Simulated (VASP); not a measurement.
# Cr (Pm-3m) in VASP: notebook, part 3 of 3

VASP 6.6.1.

## Step 4: Single point, LDA

This run uses another cell than the first one, of 11.89 Å³/atom, 0.893 times its volume.

The input, INCAR:

```
PREC = Accurate
ENCUT = 520
EDIFF = 1E-7
ISMEAR = -1
SIGMA = 0.1
LREAL = False
LASPH = True
NELM = 60
ALGO = Normal
ISIF = 2
LWAVE = False
LCHARG = False
GGA = CA
NBANDS = 12
```

The input, KPOINTS:

```
regular mesh
0
Gamma
  22 22 22
```

The input, POSCAR:

```
Cr
1.0
    2.2822183303      0.0000000000      0.0000000000
    0.0000000000      2.2822183303      0.0000000000
    0.0000000000      0.0000000000      2.2822183303
Cr
1
Direct
    0.0000000000      0.0000000000      0.0000000000
```

Potentials or basis: VASP PAW LDA potentials, release 64 (Cr_pv).

On the command line:

```bash
$ cat potpaw_LDA.64/Cr_pv/POTCAR > POTCAR
$ mpirun -np 1 vasp_std > vasp.out
```

OUTCAR:

```text
PREC = Accurate
   ENCUT = 520
   EDIFF = 1E-7
   ISMEAR = -1
   LREAL = False
   LASPH = True
   NELM = 60
   ISIF = 2
   GGA = CA

 ion  position               nearest neighbor table
   1  0.000  0.000  0.000-

  LATTYP: Found a simple cubic cell.
 ALAT       =     2.2822183303

  Lattice vectors:

 A1 = (   2.2822183303,   0.0000000000,   0.0000000000)
 A2 = (   0.0000000000,   2.2822183303,   0.0000000000)
 A3 = (   0.0000000000,   0.0000000000,   2.2822183303)

Analysis of symmetry for initial positions (statically):
=====================================================================
 Subroutine PRICEL returns:
 Original cell was already a primitive cell.

 Routine SETGRP: Setting up the symmetry group for a
 simple cubic supercell.

 Subroutine GETGRP returns: Found 48 space group operations
 (whereof 48 operations were pure point group operations)
 out of a pool of 48 trial point group operations.

The static configuration has the point symmetry O_h .

Analysis of symmetry for dynamics (positions and initial velocities):
=====================================================================
 Subroutine PRICEL returns:
 Original cell was already a primitive cell.

 Routine SETGRP: Setting up the symmetry group for a
 simple cubic supercell.

 Subroutine GETGRP returns: Found 48 space group operations
 (whereof 48 operations were pure point group operations)
 out of a pool of 48 trial point group operations.

The dynamic configuration has the point symmetry O_h .

 Subroutine INISYM returns: Found 48 space group operations
 (whereof 48 operations are pure point group operations),
 and found     1 'primitive' translations

----------------------------------------------------------------------------------------

                                     Primitive cell

  volume of cell :      11.8870

  direct lattice vectors                    reciprocal lattice vectors
     2.282218330  0.000000000  0.000000000     0.438170173  0.000000000  0.000000000
     0.000000000  2.282218330  0.000000000     0.000000000  0.438170173  0.000000000
     0.000000000  0.000000000  2.282218330     0.000000000  0.000000000  0.438170173

  length of vectors
     2.282218330  2.282218330  2.282218330     0.438170173  0.438170173  0.438170173

  position of ions in fractional coordinates (direct lattice)
     0.000000000  0.000000000  0.000000000

  ion indices of the primitive-cell ions
   primitive index   ion index
                 1           1

----------------------------------------------------------------------------------------

 KPOINTS: regular mesh

Automatic generation of k-mesh.
 Grid dimensions read from file:
 generate k-points for:   22   22   22

 Generating k-lattice:

  Cartesian coordinates                     Fractional coordinates (reciprocal lattice)
     0.019916826  0.000000000  0.000000000     0.045454545  0.000000000  0.000000000
     0.000000000  0.019916826  0.000000000     0.000000000  0.045454545  0.000000000
     0.000000000  0.000000000  0.019916826     0.000000000  0.000000000  0.045454545

  Length of vectors
     0.019916826  0.019916826  0.019916826

  Shift w.r.t. Gamma in fractional coordinates (k-lattice)
     0.000000000  0.000000000  0.000000000

 Subroutine IBZKPT returns following result:
 ===========================================

 Found    364 irreducible k-points:

 Following reciprocal coordinates:
            Coordinates               Weight
  0.000000  0.000000  0.000000      1.000000
  0.045455  0.000000  0.000000      6.000000
  0.090909  0.000000  0.000000      6.000000
  0.136364  0.000000  0.000000      6.000000
  0.181818  0.000000  0.000000      6.000000
  0.227273  0.000000  0.000000      6.000000
[... 16 lines left out ...]
  0.500000  0.045455  0.000000     12.000000
  0.090909  0.090909  0.000000     12.000000
 [... further k-points ...]
   k-points           NKPTS =    364   k-points in BZ     NKDIM =    364   number of bands    NBANDS=     12
   number of dos      NEDOS =    301   number of ions     NIONS =      1
   total plane-waves  NPLWV =   5832
   dimension x,y,z NGX =    18 NGY =   18 NGZ =   18
   dimension x,y,z NGXF=    36 NGYF=   36 NGZF=   36
   ions per type =               1
   NGX,Y,Z   is equivalent  to a cutoff of  13.11, 13.11, 13.11 a.u.
   NGXF,Y,Z  is equivalent  to a cutoff of  26.22, 26.22, 26.22 a.u.
 SYSTEM =  unknown system
   PREC   = accura    normal or accurate (medium, high low for compatibility)
   ISTART =      0    job   : 0-new  1-cont  2-samecut
   ICHARG =      2    charge: 1-file 2-atom 10-const
   ISPIN  =      1    spin polarized calculation?
   LNONCOLLINEAR =      F non collinear calculations
   LSORBIT =      F    spin-orbit coupling
   LASPH  =      T    aspherical Exc in radial PAW
   ENCUT  =  520.0 eV  38.22 Ry    6.18 a.u.   4.24  4.24  4.24*2*pi/ulx,y,z
   NELM   =     60;   NELMIN=  2; NELMDL= -5     # of ELM steps
   EDIFF  = 0.1E-06   stopping-criterion for ELM
   LREAL  =      F    real-space projection
   EDIFFG = 0.1E-05   stopping-criterion for IOM
   NSW    =      0    number of steps for IOM
   IBRION =     -1    ionic relax: 0-MD 1-quasi-New 2-CG
   NFREE  =      0    steps in history (QN), initial steepest desc. (CG)
   ISIF   =      2    stress and relaxation
   ISYM   =      2    0-nonsym 1-usesym 2-fastsym
   POTIM  = 0.5000    time-step for ionic-motion
   TEBEG  =    0.0;   TEEND  =   0.0 temperature during run
   PSTRESS=    0.0 pullay stress
   NELECT =      12.0000    total number of electrons
   NUPDOWN=      -1.0000    fix difference up-down
   EMIN   =  10.00;   EMAX   =-10.00  energy-range for DOS
   EFERMI =   0.00;   METHOD = LEGACY
   ISMEAR =    -1;   SIGMA  =   0.10  broadening in eV -4-tet -1-fermi 0-gaus
   EFERMI_NEDOS =   21; number of points for ismear=-14 and -15
   IALGO  =     38    algorithm
   IMIX   =      4    mixing-type and parameters
     AMIX     =   0.40;   BMIX     =  1.00
     AMIX_MAG =   1.60;   BMIX_MAG =  1.00
  volume/ion in A,a.u.               =      11.89        80.22
  Fermi-wavevector in a.u.,A,eV,Ry     =   1.642271  3.103441 36.695631  2.697053
  Thomas-Fermi vector in A             =   2.732601
   LORBIT       =      0    0 simple, 1 ext, 2 COOP (PROOUT), +10 PAW based schemes
   GGA     = CA    functional components
   LHFCALC =     F    Hartree Fock is set to
   AEXX    =    0.0000 exact exchange contribution
   IVDW    =     0    specifies the selected vdW correction
   LEPSILON=     F    determine dielectric tensor
   LRPA    =     F    only Hartree local field effects (RPA)
 non-spin polarized calculation
  energy-cutoff  :      520.00
  volume of cell :       11.89
 maximum number of plane-waves:       341
 NGX is ok and might be reduce to    18
   NGX =  9   NGY =  9   NGZ =  9

 number of electron      11.9999988 magnetization

 Free energy of the ion-electron system (eV)
  ---------------------------------------------------
  ext. energy  EPLUGINS =         0.00000000
  ---------------------------------------------------
  free energy    TOTEN  =        -9.61405764 eV

  energy without entropy =       -9.57220588  energy(sigma->0) =       -9.59313176

 E-fermi :  10.4587     XC(G=0): -13.6972

 val. band max:       10.4557454830   @ k =   0.3182   0.3182   0.1364
 cond. band min:      10.4624699776   @ k =   0.5000   0.1818   0.0909
 fundamental gap:      0.0067244947
 Fermi energy:        10.4586615554

 k-point     1 :       0.0000    0.0000    0.0000
  band No.  band energies     occupation
      1     -31.5704      2.00000
      2     -31.5704      2.00000
      3     -31.5704      2.00000
      4       2.9217      2.00000
      5       6.9786      2.00000
      6       6.9786      2.00000
      7      13.1463      0.00000
      8      13.1463      0.00000
      9      13.1463      0.00000
     10      16.2729      0.00000
     11      30.9584      0.00000
     12      30.9584      0.00000

 k-point     2 :       0.0455    0.0000    0.0000
  band No.  band energies     occupation
      1     -31.5984      2.00000
      2     -31.5680      2.00000
      3     -31.5680      2.00000
      4       2.9927      2.00000
      5       6.9944      2.00000
      6       7.0335      2.00000
      7      13.0941      0.00000
      8      13.0941      0.00000
      9      13.1503      0.00000
     10      16.2729      0.00000
     11      30.2969      0.00000
     12      31.0668      0.00000
[... 316 lines left out ...]
 k-point    24 :       0.0909    0.0909    0.0000
  band No.  band energies     occupation
      1     -31.6773      2.00000
      2     -31.6627      2.00000
      3     -31.5517      2.00000
      4       3.4760      2.00000
      5       7.1795      2.00000
      6       7.3379      2.00000
      7      12.7350      0.00000
      8      12.9242      0.00000
      9      13.0002      0.00000
     10      16.2729      0.00000
     11      29.0287      0.00000
     12      29.3238      0.00000

 [... further k-points ...]
[... 5 lines left out ...]
  --------------------------------------------------------------------------------------
  -------------------------------------------------------------------------------------
  Total        0.0507983      0.0507983      0.0507983      0.0000000      0.0000000      0.0000000
  in kB        6.8468075      6.8468075      6.8468075      0.0000000      0.0000000      0.0000000
  external PRESSURE =       6.8468075 kB  Pullay stress =       0.0000000 kB

 VOLUME and BASIS-vectors are now :
 -----------------------------------------------------------------------------
  energy-cutoff  :      520.00
  volume of cell :       11.89
      direct lattice vectors                 reciprocal lattice vectors
     2.282218330  0.000000000  0.000000000     0.438170173  0.000000000  0.000000000
     0.000000000  2.282218330  0.000000000     0.000000000  0.438170173  0.000000000
     0.000000000  0.000000000  2.282218330     0.000000000  0.000000000  0.438170173

 POSITION                                       TOTAL-FORCE (eV/Angst)
 -----------------------------------------------------------------------------------
      0.00000      0.00000      0.00000         0.000000      0.000000      0.000000
 -----------------------------------------------------------------------------------
    total drift:                                0.000000      0.000000      0.000000

  FREE ENERGIE OF THE ION-ELECTRON SYSTEM (eV)
  ---------------------------------------------------
  free  energy   TOTEN  =        -9.6140576450 eV

  energy  without entropy=       -9.5722058786  energy(sigma->0) =       -9.59313176
```

Run time: 49 s. Hardware: 1 thread of Intel Xeon 8259CL, shared host; peak memory 0.16 GiB.

Results:

- Free energy: -9.6141 eV
- Pressure: 0.7 GPa
- Band gap on the k mesh: zero (band 6 reaches 11.59 eV, above the bottom of band 7 at 9.68 eV)

Levels at points of the mesh, in eV from the Fermi level:
```csv
k point,band 3,band 4,band 5,band 6,band 7,band 8,band 9,band 10
"(0.00, 0.00, 0.00)",-42.03,-7.54,-3.48,-3.48,2.69,2.69,2.69,5.81
"(0.50, 0.00, 0.00)",-41.91,-3.19,-2.64,-0.56,0.49,0.49,2.89,5.81
"(0.50, 0.50, 0.00)",-41.80,-5.05,-1.77,0.97,0.97,4.20,5.81,6.70
"(0.50, 0.50, 0.50)",-42.96,-3.30,-3.30,-3.30,4.32,4.32,5.81,11.40
```

Caveat: the run has no spin polarisation. Spin polarisation is off, so any magnetic state and its effect on volume and gap are missing.

## Step 5: Single point, LDA, non-collinear spin, zero start, spin-orbit coupling

This run uses another cell than the first one, of 11.89 Å³/atom, 0.893 times its volume.

The input, INCAR:

```
SYSTEM = Cr
ALGO     = Normal         ! electronic algorithm
EDIFF    = 1E-6           ! SCF threshold, eV
ENCUT    = 520            ! plane-wave cutoff, eV
GGA      = CA             ! functional
GGA_COMPAT= .False.      
ISIF     = 2              ! what is computed and relaxed
ISMEAR   = -1             ! smearing method
LASPH    = .True.         ! aspherical terms in the spheres
LCHARG   = .True.         ! write CHGCAR
LMAXMIX  = 4              ! l up to which the mixer works
LORBIT   = 11             ! projections on sites
LORBMOM  = .True.       
LREAL    = .False.        ! projectors in reciprocal space
LSORBIT  = .True.         ! spin-orbit coupling
LVHAR    = .True.       
LWAVE    = .False.        ! write WAVECAR
MAGMOM   = 0 0 0          ! initial moments
NBANDS   = 23             ! bands
NELM     = 150            ! most SCF steps
PREC     = Accurate       ! precision mode
SIGMA    = 0.1            ! smearing width, eV
```

The input, KPOINTS:

```
k-points
0
Gamma
  14 14 14
  0 0 0
```

POSCAR is that of step 4.

On the command line:

```bash
$ cat potpaw_LDA.64/Cr_pv/POTCAR > POTCAR
$ mpirun -np 1 vasp_ncl > vasp.out
```

Run time: 82 s. Hardware: 1 thread of Intel Xeon 8259CL, shared host; peak memory 0.17 GiB.

The run converged. Its results:

```yaml
Free_energy: -9.6258 eV
Pressure: 0.4 GPa
Net_moment: 0.00 μB per cell
Valence_electrons_inside_the_program's_atomic_spheres: Cr 11.24
```

Moments on the atoms (μB; x, y, z):
```
Cr  0.00 0.00 0.00
```

## Step 6: Summary

| task | spin | cell | k mesh | cutoff (eV) | gap on the mesh (eV) | pressure (GPa) |
| --- | --- | --- | --- | --- | --- | --- |
| single point | off | a = 2.370 Å, 1 atom | 15 × 15 × 15 | 520 | none | -19.6 |
| relaxation of cell and atoms | off | relaxed from a = 2.348 Å, 1 atom | 13 × 13 × 13 | 600 | none | 0.1 |
| single point | off | a = 2.282 Å, 1 atom | 22 × 22 × 22 | 520 | none | 0.7 |
| single point | non-collinear, zero start, SOC | a = 2.282 Å, 1 atom | 14 × 14 × 14 | 520 | - | 0.4 |

Alike in all rows: level LDA; potentials or basis VASP PAW LDA potentials, release 64 (Cr_pv); smearing fermi-dirac 0.1 eV.

Absolute energies hang on the potentials; compare differences alone.
